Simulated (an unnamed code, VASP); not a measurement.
**Sn: VASP beside the unnamed code**

File INCAR:

```
PREC = Accurate
ENCUT = 600
EDIFF = 1E-7
ISMEAR = -1
SIGMA = 0.05
LREAL = False
LASPH = True
NELM = 60
ALGO = Normal
ISIF = 3
LWAVE = False
LCHARG = False
GGA = RP
IVDW = 12
IBRION = 2
NSW = 80
EDIFFG = -0.01
```

KPOINTS

```
regular mesh
0
Gamma
  9 9 9
```

File POSCAR:

```
Sn
1.0
   -2.9401404553      2.9401404553      1.5993019889
    2.9401404553     -2.9401404553      1.5993019889
    2.9401404553      2.9401404553     -1.5993019889
Sn
2
Direct
    0.0000000000      0.0000000000      0.0000000000
    0.7500000000      0.2500000000      0.5000000000
```

File input.yaml:

```yaml
crystal:
  lattice:
    - [-2.9401404553, 2.9401404553, 1.5993019889]
    - [2.9401404553, -2.9401404553, 1.5993019889]
    - [2.9401404553, 2.9401404553, -1.5993019889]
  atoms:
    - { symbol: Sn, position: [0.0, 0.0, 0.0] }
    - { symbol: Sn, position: [0.75, 0.25, 0.5] }
kpoints:
  mp_grid: { grid: [9, 9, 9] }
scf:
  occupations: { method: fermi_dirac, width: 0.05 }
hamiltonian:
  xc: rpbe
  dispersion: d3bj
  pseudopotentials: { kind: all_electron, lapw: { basis_error: 0.001 } }
output:
  forces: true
  stress: true
relax:
  f_tol: 0.01
  max_steps: 60
  cell: {}
```

Alike in both runs: task relaxation of cell and atoms; functional RPBE; dispersion D3(BJ); k mesh 9 × 9 × 9; occupations fermi-dirac, width 0.05 eV; no spin polarisation.

|  | VASP | unnamed code |
| --- | --- | --- |
| version | VASP 6.6.1 | unnamed code |
| potentials or method | VASP PAW PBE potentials, release 64 (Sn_d), cutoff 600 eV | all-electron LAPW, scalar-relativistic |

```tsv
	VASP	unnamed code	unnamed code less VASP
relaxed volume (Å³/atom)	21.90	21.89	-0.008
relaxed cell length with the largest relative difference (Å)	4.140	4.139	-0.0006
```

VASP's potentials were made for PBE, not for RPBE. The unnamed code ran all-electron here, and VASP with PAW potentials.

Noted on VASP's run: the volume moved by over 15 %. Noted on the unnamed code's run: the volume moved by over 15 %.

Time and hardware:

|  | VASP | unnamed code |
| --- | --- | --- |
| wall time | not given | 52 s |
| run on | 1 core | 1 thread |
| processor | Intel Xeon Platinum 8259CL (Skylake/Cascade Lake) | Intel Xeon Platinum 8488C (Sapphire Rapids) |
| launch command | `mpirun -np 1 vasp_std > vasp.out` | `dft run input.yaml --threads 1 --pin off --max-ram 3072MiB --backend cpu --events-out ev --progress --plain --runs-dir out` |

Each time is that of a single run on a host shared with other jobs, which can slow it. The unnamed code's time covers its whole relaxation, of 7 steps. The unnamed code was a development build.
